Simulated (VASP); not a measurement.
# MgNb2O4 (Pmma) in VASP: a series of runs, part 2 of 2

VASP 6.6.1. Earlier steps stand in the parts before.

### Step 4. Single point, PBE (11.67 Å³/atom)

This run uses another cell than the first one, of 11.67 Å³/atom.

The input, INCAR:

```
SYSTEM = MgNb2O4
PREC     = Accurate       ! precision mode
ENCUT    = 520            ! plane-wave cutoff, eV
EDIFF    = 1E-7           ! SCF threshold, eV
ISMEAR   = 0              ! smearing method
SIGMA    = 0.02           ! smearing width, eV
LREAL    = .FALSE.        ! projectors in reciprocal space
LASPH    = .TRUE.         ! aspherical terms in the spheres
NELM     = 100            ! most SCF steps
ALGO     = Normal         ! electronic algorithm
ISIF     = 2              ! what is computed and relaxed
LWAVE    = .FALSE.        ! write WAVECAR
LCHARG   = .TRUE.         ! write CHGCAR
GGA      = PE             ! functional
LELF     = .TRUE.         ! ELF
LVHAR    = .TRUE.       
NBANDS   = 65             ! bands
```

The input, KPOINTS:

```
Automatic mesh
0
G
  4 10 6
  0 0 0
```

The input, POSCAR:

```
MgNb2O4
1.0
   10.8607247503      0.0000000000      0.0000000000
    0.0000000000      2.9766080098      0.0000000000
    0.0000000000      0.0000000000      5.0533151088
Mg Nb O
2 4 8
Direct
    0.5000000000      0.0000000000      0.0000000000
    0.0000000000      0.0000000000      0.0000000000
    0.2500000000      0.5000000000      0.1637592021
    0.2500000000      0.0000000000      0.6559401634
    0.7500000000      0.0000000000      0.3440598366
    0.7500000000      0.5000000000      0.8362407979
    0.3688528841      0.0000000000      0.3158772027
    0.1311471159      0.0000000000      0.3158772027
    0.1238658762      0.5000000000      0.8397374150
    0.3761341238      0.5000000000      0.8397374150
    0.6238658762      0.5000000000      0.1602625850
    0.8761341238      0.5000000000      0.1602625850
    0.6311471159      0.0000000000      0.6841227973
    0.8688528841      0.0000000000      0.6841227973
```

Potentials or basis: VASP PAW PBE potentials, release 64 (Mg, Nb_sv, O).

Run with:

```sh
$ cat potpaw_PBE.64/Mg/POTCAR potpaw_PBE.64/Nb_sv/POTCAR potpaw_PBE.64/O/POTCAR > POTCAR
$ mpirun -np 1 vasp_std > vasp.out
```

OUTCAR:

```text
SYSTEM = MgNb2O4
   PREC = Accurate
   ENCUT = 520
   EDIFF = 1E-7
   ISMEAR = 0
   LREAL = .FALSE.
   LASPH = .TRUE.
   NELM = 100
   ISIF = 2
   GGA = PE

 ion  position               nearest neighbor table
   1  0.500  0.000  0.000-   7 2.14  13 2.14  11 2.16  10 2.16  10 2.16  11 2.16   3 3.21   6 3.21
                             3 3.21   6 3.21   5 3.22   4 3.22
   2  0.000  0.000  0.000-   8 2.14  14 2.14  12 2.16   9 2.16   9 2.16  12 2.16   3 3.21   6 3.21
                             3 3.21   6 3.21   5 3.22   4 3.22
   3  0.250  0.500  0.164-   7 2.11   8 2.11   7 2.11   8 2.11   9 2.13  10 2.13   4 2.90   4 2.90
                             4 2.97   4 2.97   1 3.21   2 3.21   1 3.21   2 3.21
   4  0.250  0.000  0.656-   7 2.15   8 2.15   9 2.23  10 2.23   9 2.23  10 2.23   3 2.90   3 2.90
                             3 2.97   3 2.97   2 3.22   1 3.22
   5  0.750  0.000  0.344-  13 2.15  14 2.15  11 2.23  12 2.23  11 2.23  12 2.23   6 2.90   6 2.90
                             6 2.97   6 2.97   1 3.22   2 3.22
   6  0.750  0.500  0.836-  13 2.11  14 2.11  13 2.11  14 2.11  11 2.13  12 2.13   5 2.90   5 2.90
                             5 2.97   5 2.97   2 3.21   1 3.21   2 3.21   1 3.21
   7  0.369  0.000  0.316-   3 2.11   3 2.11   1 2.14   4 2.15
   8  0.131  0.000  0.316-   3 2.11   3 2.11   2 2.14   4 2.15
   9  0.124  0.500  0.840-   3 2.13   2 2.16   2 2.16   4 2.23   4 2.23
[... 1842 lines left out ...]
  -------------------------------------------------------------------------------------
  Total       -4.7639246     -4.7637029     -4.7833492      0.0000000      0.0000000     -0.0000000
  in kB      -46.7216987    -46.7195244    -46.9122036      0.0000000      0.0000000     -0.0000000
  external PRESSURE =     -46.7844755 kB  Pullay stress =       0.0000000 kB

 VOLUME and BASIS-vectors are now :
 -----------------------------------------------------------------------------
  energy-cutoff  :      520.00
  volume of cell :      163.36
      direct lattice vectors                 reciprocal lattice vectors
    10.860724750  0.000000000  0.000000000     0.092074887  0.000000000  0.000000000
     0.000000000  2.976608010  0.000000000     0.000000000  0.335952869  0.000000000
     0.000000000  0.000000000  5.053315109     0.000000000  0.000000000  0.197889896

 POSITION                                       TOTAL-FORCE (eV/Angst)
 -----------------------------------------------------------------------------------
      5.43036      0.00000      0.00000         0.000000      0.000000     -0.000000
      0.00000      0.00000      0.00000         0.000000      0.000000     -0.000000
      2.71518      1.48830      0.82753        -0.000000      0.000000      0.000427
      2.71518      0.00000      3.31467         0.000000      0.000000     -0.001655
      8.14554      0.00000      1.73864         0.000000      0.000000      0.001655
      8.14554      1.48830      4.22579         0.000000     -0.000000     -0.000427
      4.00601      0.00000      1.59623         0.010961      0.000000     -0.014442
      1.42435      0.00000      1.59623        -0.010961      0.000000     -0.014442
      1.34527      1.48830      4.24346        -0.004381      0.000000      0.010378
      4.08509      1.48830      4.24346         0.004381      0.000000      0.010378
      6.77564      1.48830      0.80986        -0.004381     -0.000000     -0.010378
      9.51545      1.48830      0.80986         0.004381     -0.000000     -0.010378
      6.85472      0.00000      3.45709        -0.010961      0.000000      0.014442
      9.43637      0.00000      3.45709         0.010961      0.000000      0.014442
 -----------------------------------------------------------------------------------
    total drift:                                0.000000     -0.000000     -0.000000

  FREE ENERGIE OF THE ION-ELECTRON SYSTEM (eV)
  ---------------------------------------------------
  free  energy   TOTEN  =      -118.6772615569 eV

  energy  without entropy=     -118.6772615569  energy(sigma->0) =     -118.67726156
```

Run time: 27 min. Hardware: 1 thread of Oxide Virtual Turin-like, shared host; peak memory 0.64 GiB.

Results:

```yaml
Free_energy: -118.6773 eV
Pressure: -4.7 GPa
Largest_force: 0.018 eV/Å
Band_gap_on_the_k_mesh: 1.15 eV (least direct gap 1.35 eV)
```

Forces on the atoms (eV/Å):
```
Mg   0.000  0.000  0.000
Mg   0.000  0.000  0.000
Nb   0.000  0.000  0.000
Nb   0.000  0.000 -0.002
Nb   0.000  0.000  0.002
Nb   0.000  0.000  0.000
O    0.011  0.000 -0.014
O   -0.011  0.000 -0.014
O   -0.004  0.000  0.010
O    0.004  0.000  0.010
O   -0.004  0.000 -0.010
O    0.004  0.000 -0.010
O   -0.011  0.000  0.014
O    0.011  0.000  0.014
```

Levels at points of the mesh, in eV from the valence-band top:
| k point | band 49 | band 50 | band 51 | band 52 | band 53 | band 54 | band 55 | band 56 |
| --- | --- | --- | --- | --- | --- | --- | --- | --- |
| (0.00, 0.00, 0.00) | -1.57 | -1.20 | -0.52 | 0.00 | 1.35 | 1.43 | 1.72 | 1.80 |
| (0.50, 0.00, 0.00) | -1.36 | -1.36 | -0.21 | -0.21 | 1.39 | 1.39 | 1.76 | 1.76 |
| (0.00, 0.50, 0.00) | -1.29 | -1.26 | -1.06 | -1.01 | 1.92 | 1.98 | 2.19 | 2.27 |
| (0.50, 0.50, 0.00) | -1.27 | -1.27 | -1.03 | -1.03 | 1.94 | 1.94 | 2.21 | 2.21 |
| (0.00, 0.00, 0.50) | -1.77 | -1.53 | -0.93 | -0.80 | 1.62 | 1.73 | 1.94 | 2.00 |
| (0.50, 0.00, 0.50) | -1.64 | -1.64 | -0.86 | -0.86 | 1.68 | 1.68 | 1.97 | 1.97 |
| (0.00, 0.50, 0.50) | -1.46 | -1.28 | -1.28 | -0.95 | 1.94 | 2.51 | 2.94 | 3.01 |
| (0.50, 0.50, 0.50) | -1.37 | -1.37 | -1.11 | -1.11 | 2.19 | 2.19 | 2.97 | 2.97 |

Caveat: the cell stands under tension. A k mesh can miss the band edges.

### Step 5. Summary

| cell | gap on the mesh (eV) | pressure (GPa) | largest force (eV/Å) |
| --- | --- | --- | --- |
| a = 10.541, b = 2.931, c = 4.979 Å, 14 atoms, atomic positions A | 1.30 | 4.7 | 0.02 |
| a = 11.228, b = 3.027, c = 5.134 Å, 14 atoms, atomic positions B | 0.96 | -12.4 | 0.02 |
| a = 10.861, b = 2.977, c = 5.053 Å, 14 atoms, atomic positions C | 1.15 | -4.7 | 0.02 |

Alike in all rows: task single point; level PBE; potentials or basis VASP PAW PBE potentials, release 64 (Mg, Nb_sv, O); no spin polarisation; k mesh 4 × 10 × 6; cutoff (eV) 520; smearing gaussian 0.02 eV.

Caveats: the cell stands under tension (at least some runs); the cell stands under pressure (at least some runs).

Absolute energies hang on the potentials; compare differences alone.
